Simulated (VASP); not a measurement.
Nb3Mo2N3 (an interface model): single point with PBE

The system is Nb3Mo2N3 (an interface model).

```xyz
16
Lattice="3.1264 0.0000 0.0000 0.0000 3.1264 0.0000 0.0000 0.0000 30.0417" Properties=species:S:1:pos:R:3 pbc="T T T"
Nb    0.0000    0.0000    6.0000
Nb    1.5632    1.5632    8.2768
Nb    3.1264    3.1264   10.3210
Nb    1.5632    1.5632   12.8111
Nb    3.1264    3.1264   14.7932
Nb    1.5632    1.5632   17.3173
N     1.5632    1.5632    6.0000
N     0.0000    3.1264    8.0398
N     1.5632    1.5632   10.5473
N     0.0000    3.1264   12.5305
N     1.5632    1.5632   15.0666
N     0.0000    0.0000   17.0576
Mo    0.0000    0.0000   19.1936
Mo    1.5632    1.5632   20.7156
Mo    3.1264    0.0000   22.3686
Mo    1.5632    1.5632   23.7659
```

```yaml
Program: VASP 6.6.1
Task: single point
Functional: PBE
Potentials_or_basis: VASP PAW PBE potentials, release 64 (Nb_sv, N, Mo_sv)
Cutoff: 520 eV
k_mesh: 8 × 8 × 1
Occupations: methfessel-paxton, width 0.1 eV
Spin: no spin polarisation
```

```
Largest force          : 1.057 eV/Å
Band gap on the k mesh : zero (bands 82 and 83 overlap by 1.38 eV)
```

Forces in eV/Å, atoms in the order of the input:
```
Nb   0.000  0.000  1.057
Nb   0.000  0.000 -0.039
Nb   0.000  0.000  0.058
Nb   0.000  0.000 -0.022
Nb   0.000  0.000  0.012
Nb   0.000  0.000 -0.023
N    0.000  0.000 -1.029
N    0.000  0.000  0.035
N    0.000  0.000  0.013
N    0.000  0.000 -0.064
N    0.000  0.000 -0.031
N    0.000  0.000  0.010
Mo   0.000  0.000 -0.030
Mo   0.000  0.000  0.026
Mo   0.000  0.000 -0.020
Mo   0.000  0.000  0.046
```

Levels at points of the mesh, in eV from the Fermi level:
| k point | band 77 | band 78 | band 79 | band 80 | band 81 | band 82 | band 83 | band 84 | band 85 | band 86 |
| --- | --- | --- | --- | --- | --- | --- | --- | --- | --- | --- |
| (0.00, 0.00, 0.00) | -1.25 | -1.25 | -0.98 | -0.98 | -0.83 | -0.68 | -0.68 | -0.56 | -0.19 | -0.19 |
| (0.50, 0.00, 0.00) | -0.13 | 0.33 | 0.40 | 0.54 | 0.61 | 0.70 | 0.84 | 0.89 | 0.95 | 1.10 |
| (0.50, 0.50, 0.00) | -1.71 | -1.71 | -0.39 | -0.39 | -0.22 | -0.22 | 1.68 | 1.75 | 2.20 | 2.26 |

Run time: 33 min on 1 thread of Oxide Virtual Turin-like Processor (shared host), peak memory 0.52 GiB.
